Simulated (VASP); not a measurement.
# Zr2Si (F-43m) in VASP: further runs

The runs below take Zr2Si through single point, with PBE.

Program: VASP 6.6.1. These are calculated values, not measurements. Logs are shortened: lines on timing, memory, paths and dates and some standing lists are left out, and cuts for length are marked.

**1. The cell of the first run**

It takes space group F-43m (No. 216, cubic). The conventional cell has a = 5.977 Å, b = 5.977 Å, c = 5.977 Å, α = 90.00°, β = 90.00°, γ = 90.00°. Within 3.4 Å of Zr (site symmetry -43m) lie 4 Zr at 2.59 Å and 4 Si at 2.59 Å. Within 3.4 Å of Zr (site symmetry -43m) lie 4 Zr at 2.59 Å and 6 Si at 2.99 Å. Si (site symmetry -43m) has 10 Zr at 2.59 to 2.99 Å within 3.4 Å.

The cell was generated, and may not be a known phase.

**2. Single point, PBE**

INCAR

```
PREC = Accurate
ENCUT = 520
EDIFF = 1E-6
ISMEAR = 0
SIGMA = 0.1
LREAL = False
LASPH = True
NELM = 100
ALGO = Normal
ISIF = 2
LWAVE = False
LCHARG = False
GGA = PE
NBANDS = 21
```

KPOINTS

```
regular mesh
0
Gamma
  6 6 6
```

POSCAR

```
Zr2Si
1.0
    0.0000000000      2.9883396400      2.9883396400
    2.9883396400      0.0000000000      2.9883396400
    2.9883396400      2.9883396400      0.0000000000
Zr Si
2 1
Direct
    0.0000000000      0.0000000000      0.0000000000
    0.7500000000      0.7500000000      0.7500000000
    0.2500000000      0.2500000000      0.2500000000
```

Potentials or basis: VASP PAW PBE potentials, release 64 (Zr_sv, Si).

The run is started by

```console
> cat potpaw_PBE.64/Zr_sv/POTCAR potpaw_PBE.64/Si/POTCAR > POTCAR
> mpirun -np 1 vasp_std > vasp.out
```

OUTCAR:

```text
PREC = Accurate
   ENCUT = 520
   EDIFF = 1E-6
   ISMEAR = 0
   LREAL = False
   LASPH = True
   NELM = 100
   ISIF = 2
   GGA = PE

 ion  position               nearest neighbor table
   1  0.000  0.000  0.000-   2 2.59   3 2.59   2 2.59   2 2.59   2 2.59   3 2.59   3 2.59   3 2.59

   2  0.750  0.750  0.750-   1 2.59   1 2.59   1 2.59   1 2.59   3 2.99   3 2.99   3 2.99   3 2.99
                             3 2.99   3 2.99
   3  0.250  0.250  0.250-   1 2.59   1 2.59   1 2.59   1 2.59   2 2.99   2 2.99   2 2.99   2 2.99
                             2 2.99   2 2.99

  LATTYP: Found a face centered cubic cell.
 ALAT       =     5.9766792800

  Lattice vectors:

 A1 = (   0.0000000000,   2.9883396400,   2.9883396400)
 A2 = (   2.9883396400,   0.0000000000,   2.9883396400)
 A3 = (   2.9883396400,   2.9883396400,   0.0000000000)

Analysis of symmetry for initial positions (statically):
=====================================================================
 Subroutine PRICEL returns:
 Original cell was already a primitive cell.

 Routine SETGRP: Setting up the symmetry group for a
 face centered cubic supercell.

 Subroutine GETGRP returns: Found 24 space group operations
 (whereof 24 operations were pure point group operations)
 out of a pool of 48 trial point group operations.

The static configuration has the point symmetry T_d .

Analysis of symmetry for dynamics (positions and initial velocities):
=====================================================================
 Subroutine PRICEL returns:
 Original cell was already a primitive cell.

 Routine SETGRP: Setting up the symmetry group for a
 face centered cubic supercell.

 Subroutine GETGRP returns: Found 24 space group operations
 (whereof 24 operations were pure point group operations)
 out of a pool of 48 trial point group operations.

The dynamic configuration has the point symmetry T_d .

 Subroutine INISYM returns: Found 24 space group operations
 (whereof 24 operations are pure point group operations),
 and found     1 'primitive' translations

----------------------------------------------------------------------------------------

                                     Primitive cell

  volume of cell :      53.3728

  direct lattice vectors                    reciprocal lattice vectors
[... 69 lines left out ...]
   NGXF,Y,Z  is equivalent  to a cutoff of  25.18, 25.18, 25.18 a.u.
 SYSTEM =  unknown system
   PREC   = accura    normal or accurate (medium, high low for compatibility)
   ISTART =      0    job   : 0-new  1-cont  2-samecut
   ICHARG =      2    charge: 1-file 2-atom 10-const
   ISPIN  =      1    spin polarized calculation?
   LNONCOLLINEAR =      F non collinear calculations
   LSORBIT =      F    spin-orbit coupling
   LASPH  =      T    aspherical Exc in radial PAW
   ENCUT  =  520.0 eV  38.22 Ry    6.18 a.u.   7.86  7.86  7.86*2*pi/ulx,y,z
   NELM   =    100;   NELMIN=  2; NELMDL= -5     # of ELM steps
   EDIFF  = 0.1E-05   stopping-criterion for ELM
   LREAL  =      F    real-space projection
[... 7 lines left out ...]
   TEBEG  =    0.0;   TEEND  =   0.0 temperature during run
   PSTRESS=    0.0 pullay stress
   NELECT =      28.0000    total number of electrons
   NUPDOWN=      -1.0000    fix difference up-down
   EMIN   =  10.00;   EMAX   =-10.00  energy-range for DOS
   EFERMI =   0.00;   METHOD = LEGACY
   ISMEAR =     0;   SIGMA  =   0.10  broadening in eV -4-tet -1-fermi 0-gaus
   EFERMI_NEDOS =   21; number of points for ismear=-14 and -15
   IALGO  =     38    algorithm
   IMIX   =      4    mixing-type and parameters
     AMIX     =   0.40;   BMIX     =  1.00
     AMIX_MAG =   1.60;   BMIX_MAG =  1.00
  volume/ion in A,a.u.               =      17.79       120.06
  Fermi-wavevector in a.u.,A,eV,Ry     =   1.320345  2.495091 23.719199  1.743312
  Thomas-Fermi vector in A             =   2.450178
   LORBIT       =      0    0 simple, 1 ext, 2 COOP (PROOUT), +10 PAW based schemes
   GGA     = PE    functional components
   LHFCALC =     F    Hartree Fock is set to
   AEXX    =    0.0000 exact exchange contribution
   IVDW    =     0    specifies the selected vdW correction
   LEPSILON=     F    determine dielectric tensor
   LRPA    =     F    only Hartree local field effects (RPA)
 non-spin polarized calculation
 Gauss-broadening in eV      SIGMA  =   0.10
  energy-cutoff  :      520.00
  volume of cell :       53.37
 maximum number of plane-waves:      1459
   NGX = 15   NGY = 15   NGZ = 15

 number of electron      27.9999999 magnetization

 Free energy of the ion-electron system (eV)
  ---------------------------------------------------
  ext. energy  EPLUGINS =         0.00000000
  ---------------------------------------------------
  free energy    TOTEN  =       -19.25674192 eV

  energy without entropy =      -19.22988233  energy(sigma->0) =      -19.24331213

 E-fermi :  10.3921     XC(G=0): -11.5205

 val. band max:       10.3785889840   @ k =   0.5000   0.3333   0.0000
 cond. band min:      10.3996226268   @ k =  -0.3333   0.1667   0.0000
 fundamental gap:      0.0210336428
 Fermi energy:        10.3921226722

 k-point     1 :       0.0000    0.0000    0.0000
  band No.  band energies     occupation
      1     -38.4618      2.00000
      2     -37.1195      2.00000
      3     -16.8726      2.00000
      4     -16.8726      2.00000
      5     -16.8726      2.00000
      6     -15.2847      2.00000
[... 373 lines left out ...]
     20      14.4671      0.00000
     21      15.4296      0.00000

------------------------ aborting loop because EDIFF is reached ----------------------------------------

  FORCE on cell =-STRESS in cart. coord.  units (eV):
  Direction    XX          YY          ZZ          XY          YZ          ZX
  --------------------------------------------------------------------------------------
  -------------------------------------------------------------------------------------
  Total       10.3666230     10.3666230     10.3666230      0.0000000      0.0000000      0.0000000
  in kB      311.1917135    311.1917135    311.1917135      0.0000000      0.0000000      0.0000000
  external PRESSURE =     311.1917135 kB  Pullay stress =       0.0000000 kB

 VOLUME and BASIS-vectors are now :
 -----------------------------------------------------------------------------
  energy-cutoff  :      520.00
  volume of cell :       53.37
      direct lattice vectors                 reciprocal lattice vectors
     0.000000000  2.988339640  2.988339640    -0.167316992  0.167316992  0.167316992
     2.988339640  0.000000000  2.988339640     0.167316992 -0.167316992  0.167316992
     2.988339640  2.988339640  0.000000000     0.167316992  0.167316992 -0.167316992

 POSITION                                       TOTAL-FORCE (eV/Angst)
 -----------------------------------------------------------------------------------
      0.00000      0.00000      0.00000         0.000000      0.000000      0.000000
      4.48251      4.48251      4.48251        -0.000000     -0.000000     -0.000000
      1.49417      1.49417      1.49417        -0.000000     -0.000000     -0.000000
 -----------------------------------------------------------------------------------
    total drift:                               -0.000000     -0.000000     -0.000000

  FREE ENERGIE OF THE ION-ELECTRON SYSTEM (eV)
  ---------------------------------------------------
  free  energy   TOTEN  =       -19.2567419223 eV

  energy  without entropy=      -19.2298823288  energy(sigma->0) =      -19.24331213
```

stdout:

```text
POSCAR found type information on POSCAR ZrSi
 POSCAR found :  2 types and       3 ions
 scaLAPACK will be used
 LDA part: xc-table for (Slater+PW92), standard interpolation
 POSCAR, INCAR and KPOINTS ok, starting setup
 FFT: planning ... GRIDC
 FFT: planning ... GRID_SOFT
 FFT: planning ... GRID
 WAVECAR not read
 entering main loop
```

Run time: 24 s. Hardware: 1 thread of Intel Xeon 8259CL, shared host; peak memory 0.18 GiB.

Results:

```
Free energy            : -19.2567 eV
Pressure               : 31.1 GPa
Band gap on the k mesh : zero (bands 14 and 15 overlap by 0.96 eV)
```

Caveat: the cell stands under pressure.

**3. Single point, PBE**

This run uses another cell than the first one, of 23.15 Å³/atom.

INCAR

```
ALGO = Normal
EDIFF = 1E-7
ENCUT = 520
GGA = PE
ISIF = 2
ISMEAR = 0
LASPH = True
LCHARG = True
LELF = True
LREAL = False
LVHAR = True
LWAVE = False
NBANDS = 21
NELM = 100
PREC = Accurate
SIGMA = 0.1
```

KPOINTS

```
k-points
0
Gamma
  6 6 6
```

POSCAR

```
Zr2Si
1.0
    0.0000000000      3.2624507236      3.2624507236
    3.2624507236      0.0000000000      3.2624507236
    3.2624507236      3.2624507236      0.0000000000
Zr Si
2 1
Direct
    0.0000000000      0.0000000000      0.0000000000
    0.7500000000      0.7500000000      0.7500000000
    0.2500000000      0.2500000000      0.2500000000
```

Potentials or basis: VASP PAW PBE potentials, release 64 (Zr_sv, Si).

The run is started by

```console
> cat potpaw_PBE.64/Zr_sv/POTCAR potpaw_PBE.64/Si/POTCAR > POTCAR
> mpirun -np 1 vasp_std > vasp.out
```

Run time: 56 s. Hardware: 1 thread of Intel Xeon 8259CL, shared host; peak memory 0.2 GiB.

It converged, with:

| Quantity | Value |
| --- | --- |
| Free energy | -20.5401 eV |
| Pressure | 0.0 GPa |
| Band gap on the k mesh | zero (bands 14 and 15 overlap by 0.35 eV) |

Levels at points of the mesh, in eV from the Fermi level:
```tsv
k point	band 10	band 11	band 12	band 13	band 14	band 15	band 16	band 17	band 18	band 19
(0.00, 0.00, 0.00)	-1.77	-1.77	-1.77	-1.22	-1.22	0.51	0.51	0.51	2.09	4.89
(0.50, 0.00, 0.00)	-3.73	-2.53	-2.53	-0.32	-0.32	-0.06	2.03	2.03	2.38	3.30
(0.50, 0.50, 0.00)	-3.26	-1.46	-1.23	-1.23	-0.85	0.43	0.43	0.90	1.67	2.65
```

The gap in the log of VASP goes by the Fermi energy; the results here count the filled bands.